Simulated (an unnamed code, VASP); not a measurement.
# In4Hg3 in VASP and in the unnamed code

```
CELL_PARAMETERS angstrom
3.57200 0.00000 0.00000
-1.78600 3.09345 0.00000
0.00000 0.00000 31.16799
ATOMIC_POSITIONS crystal
In 0.33333 0.66667 0.28876
In 0.00000 0.00000 0.42959
In 0.66667 0.33333 0.58133
In 0.33333 0.66667 0.73819
Hg 0.66667 0.33333 0.35917
Hg 0.33333 0.66667 0.50550
Hg 0.00000 0.00000 0.65912
```

Alike in both runs: task single point; functional PBE; k mesh 18 × 18 × 1; occupations gaussian, width 0.1 eV; no spin polarisation.

```csv
,VASP,unnamed code
version,VASP 6.6.1,unnamed code
potentials or method,"VASP PAW PBE potentials, release 64 (In_d, Hg), cutoff 400 eV","scalar-relativistic, plane waves, PAW"
valence electrons in the cell,88,112
```

|  | VASP | unnamed code | unnamed code less VASP |
| --- | --- | --- | --- |
| gap on the k mesh at the Fermi level (eV) | none | none | - |
| rms of the force components (eV/Å) | 0.154 | 0.151 | -0.0029 |

A gap of «none» marks a metal or a gap that the smearing closes. VASP's potentials hold 88 valence electrons a cell and the unnamed code's 112, so a difference there can come from the potentials and not from the codes. The unnamed code's warnings: published levels not confirmed, xc potential rough in thin density.

Neither program's run includes spin-orbit coupling.

Time and hardware:

- unnamed code: 232 s of wall time on 1 thread of an Arm Neoverse N1, started by `dft run input.yaml --threads 1 --pin off --max-ram 2211MiB --backend cpu --events-out ev --progress --plain --runs-dir out`.

Each time is that of a single run on a host shared with other jobs, which can slow it. A run may also have computed things that aren't shown. The unnamed code was a development build.
